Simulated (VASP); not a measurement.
# Si2W (I4/mmm) in VASP: notebook, part 2 of 2

VASP 6.6.1. Earlier steps stand in the parts before.

## Step 4: Single point, PBEsol (zz strain of +2 %)

File INCAR:

```
ALGO     = Normal         # electronic algorithm
EDIFF    = 1E-6           # SCF threshold, eV
ENCUT    = 520            # plane-wave cutoff, eV
GGA      = PS             # functional
ISIF     = 2              # what is computed and relaxed
ISMEAR   = -1             # smearing method
LASPH    = T              # aspherical terms in the spheres
LCHARG   = F              # write CHGCAR
LREAL    = F              # projectors in reciprocal space
LWAVE    = F              # write WAVECAR
NBANDS   = 18             # bands
NELM     = 100            # most SCF steps
PREC     = Accurate       # precision mode
SIGMA    = 0.03           # smearing width, eV
```

File KPOINTS:

```
k-points
0
Gamma
  18 18 18
```

File POSCAR:

```
Si2W
1.0
   -1.6060000000      1.6060000000      4.0188000000
    1.6060000000     -1.6060000000      4.0188000000
    1.6060000000      1.6060000000     -4.0188000000
Si W
2 1
Direct
    0.3330000000      0.3330000000      0.0000000000
    0.6670000000      0.6670000000      0.0000000000
    0.0000000000      0.0000000000      0.0000000000
```

Potentials or basis: VASP PAW PBE potentials, release 64 (Si, W_sv).

Command:

```console
$ cat potpaw_PBE.64/Si/POTCAR potpaw_PBE.64/W_sv/POTCAR > POTCAR
$ mpirun -np 1 vasp_std > vasp.out
```

OUTCAR:

```text
EDIFF = 1E-6
   ENCUT = 520
   GGA = PS
   ISIF = 2
   ISMEAR = -1
   LASPH = T
   LREAL = F
   NELM = 100
   PREC = Accurate

 ion  position               nearest neighbor table
   1  0.333  0.333  0.000-   2 2.63   2 2.63   2 2.63   2 2.63   3 2.64   3 2.64   3 2.64   3 2.64
                             3 2.68   2 2.68
   2  0.667  0.667  0.000-   1 2.63   1 2.63   1 2.63   1 2.63   3 2.64   3 2.64   3 2.64   3 2.64
                             3 2.68   1 2.68
   3  0.000  0.000  0.000-   2 2.64   2 2.64   2 2.64   1 2.64   2 2.64   1 2.64   1 2.64   1 2.64
                             1 2.68   2 2.68

  LATTYP: Found a body centered tetragonal cell.
 ALAT       =     3.2120000000
 C/A-ratio  =     2.5023661270

  Lattice vectors:

 A1 = (  -1.6060000000,   1.6060000000,   4.0188000000)
 A2 = (   1.6060000000,  -1.6060000000,   4.0188000000)
 A3 = (   1.6060000000,   1.6060000000,  -4.0188000000)

Analysis of symmetry for initial positions (statically):
=====================================================================
 Subroutine PRICEL returns:
 Original cell was already a primitive cell.

[... 169 lines left out ...]

 E-fermi :  11.5507     XC(G=0): -12.4915

 val. band max:       11.5481743127   @ k =   0.1111   0.0000  -0.0000
 cond. band min:      11.5541454664   @ k =  -0.2222  -0.3333   0.2222
 fundamental gap:      0.0059711537
 Fermi energy:        11.5507268425

 k-point     1 :       0.0000    0.0000    0.0000
  band No.  band energies     occupation
      1     -62.3493      2.00000
      2     -26.6176      2.00000
      3     -26.5514      2.00000
      4     -26.5514      2.00000
      5      -2.3736      2.00000
      6       4.7867      2.00000
[... 481 lines left out ...]
      5      -1.4766      2.00000
      6       4.8835      2.00000
[... 10 lines left out ...]
     17      17.7941      0.00000
     18      19.6692      0.00000

 [... further k-points ...]

------------------------ aborting loop because EDIFF is reached ----------------------------------------

  FORCE on cell =-STRESS in cart. coord.  units (eV):
  Direction    XX          YY          ZZ          XY          YZ          ZX
  --------------------------------------------------------------------------------------
  -------------------------------------------------------------------------------------
  Total       -1.0830692     -1.0830692     -3.7986268      0.0000000      0.0000000      0.0000000
  in kB      -41.8522991    -41.8522991   -146.7877265      0.0000000      0.0000000      0.0000000
  external PRESSURE =     -76.8307749 kB  Pullay stress =       0.0000000 kB

 VOLUME and BASIS-vectors are now :
 -----------------------------------------------------------------------------
  energy-cutoff  :      520.00
  volume of cell :       41.46
      direct lattice vectors                 reciprocal lattice vectors
    -1.606000000  1.606000000  4.018800000     0.000000000  0.311332503  0.124415248
     1.606000000 -1.606000000  4.018800000     0.311332503  0.000000000  0.124415248
     1.606000000  1.606000000 -4.018800000     0.311332503  0.311332503  0.000000000

 POSITION                                       TOTAL-FORCE (eV/Angst)
 -----------------------------------------------------------------------------------
      0.00000      0.00000      2.67652        -0.000000     -0.000000      0.316014
      0.00000      0.00000      5.36108        -0.000000     -0.000000     -0.316014
      0.00000      0.00000      0.00000         0.000000      0.000000      0.000000
 -----------------------------------------------------------------------------------
    total drift:                                0.000000      0.000000     -0.000000

  FREE ENERGIE OF THE ION-ELECTRON SYSTEM (eV)
  ---------------------------------------------------
  free  energy   TOTEN  =       -26.5804463945 eV

  energy  without entropy=      -26.5794510802  energy(sigma->0) =      -26.57994874
```

OSZICAR:

```text
N       E                     dE             d eps       ncg     rms          rms(c)
DAV:   1     0.129072262775E+03    0.12907E+03   -0.10853E+04 17280   0.123E+03
DAV:   2    -0.229333886467E+02   -0.15201E+03   -0.14832E+03 20010   0.320E+02
DAV:   3    -0.274533251793E+02   -0.45199E+01   -0.44544E+01 21266   0.495E+01
DAV:   4    -0.274947167136E+02   -0.41392E-01   -0.41241E-01 20596   0.499E+00
DAV:   5    -0.274951620190E+02   -0.44531E-03   -0.44528E-03 20460   0.550E-01    0.245E+01
DAV:   6    -0.267132895284E+02    0.78187E+00   -0.37236E+00 18570   0.133E+01    0.824E+00
DAV:   7    -0.266109447927E+02    0.10234E+00   -0.34222E-01 18416   0.310E+00    0.459E+00
DAV:   8    -0.265813487873E+02    0.29596E-01   -0.64004E-02 19254   0.189E+00    0.329E-01
DAV:   9    -0.265806336418E+02    0.71515E-03   -0.13916E-03 20076   0.293E-01    0.195E-01
DAV:  10    -0.265804531592E+02    0.18048E-03   -0.35860E-04 20580   0.161E-01    0.488E-02
DAV:  11    -0.265804461399E+02    0.70193E-05   -0.49692E-05 19592   0.499E-02    0.203E-02
DAV:  12    -0.265804463945E+02   -0.25459E-06   -0.21169E-06 14762   0.100E-02
   1 F= -.26580446E+02 E0= -.26579949E+02  d E =-.995314E-03
```

It took 12 min on 1 thread of Intel Xeon 8259CL, shared host; peak memory 0.47 GiB.

What came out:

| Quantity | Value |
| --- | --- |
| Free energy | -26.5804 eV |
| Pressure | -7.7 GPa |
| Largest force | 0.316 eV/Å |
| Band gap on the k mesh | zero (bands 11 and 12 overlap by 1.42 eV) |

Forces on the atoms (eV/Å):
```
Si   0.000  0.000  0.316
Si   0.000  0.000 -0.316
W    0.000  0.000  0.000
```

Levels at points of the mesh, in eV from the Fermi level:
| k point | band 9 | band 10 | band 11 | band 12 | band 13 | band 14 |
| --- | --- | --- | --- | --- | --- | --- |
| (0.00, 0.00, 0.00) | -2.72 | -2.72 | 0.75 | 2.67 | 2.91 | 3.27 |
| (0.50, 0.00, 0.00) | -2.80 | -2.56 | -0.38 | 2.71 | 2.81 | 3.66 |
| (0.50, 0.50, 0.00) | -4.95 | -3.35 | -1.67 | 2.37 | 2.96 | 3.01 |
| (0.50, 0.50, 0.50) | -0.73 | -0.73 | -0.54 | -0.54 | 0.89 | 3.89 |

Caveat: the cell differs from its parent crystal (zz strain of +2 %); the stress differs along the axes, from -15 to -4 GPa; the PAW data sets were made with another functional, which shifts forces and pressure a little; spin-orbit coupling is left out, which moves the levels of the heavy elements.

## Step 5: The runs side by side

| cell | gap on the mesh (eV) | pressure (GPa) | largest force (eV/Å) |
| --- | --- | --- | --- |
| a = 4.533 Å, angles 138.6, 138.6, 59.9°, 3 atoms | none | -1.0 | 0.25 |
| a = 4.582 Å, angles 139.0, 139.0, 59.4°, 3 atoms | none | -5.6 | 0.29 |
| a = 4.616 Å, angles 139.3, 139.3, 58.9°, 3 atoms | none | -7.7 | 0.32 |

Alike in all rows: task single point; level PBEsol; potentials or basis VASP PAW PBE potentials, release 64 (Si, W_sv); no spin polarisation; k mesh 18 × 18 × 18; cutoff (eV) 520; smearing fermi-dirac 0.03 eV.

Caveats: the PAW data sets were made with another functional, which shifts forces and pressure a little; spin-orbit coupling is left out, which moves the levels of the heavy elements; the stress differs along the axes, from -10 to -3 GPa (at least some runs); the stress differs along the axes, from -15 to -4 GPa (at least some runs).

Absolute energies hang on the potentials; compare differences alone.

The gap in the log of VASP goes by the Fermi energy; the results here count the filled bands.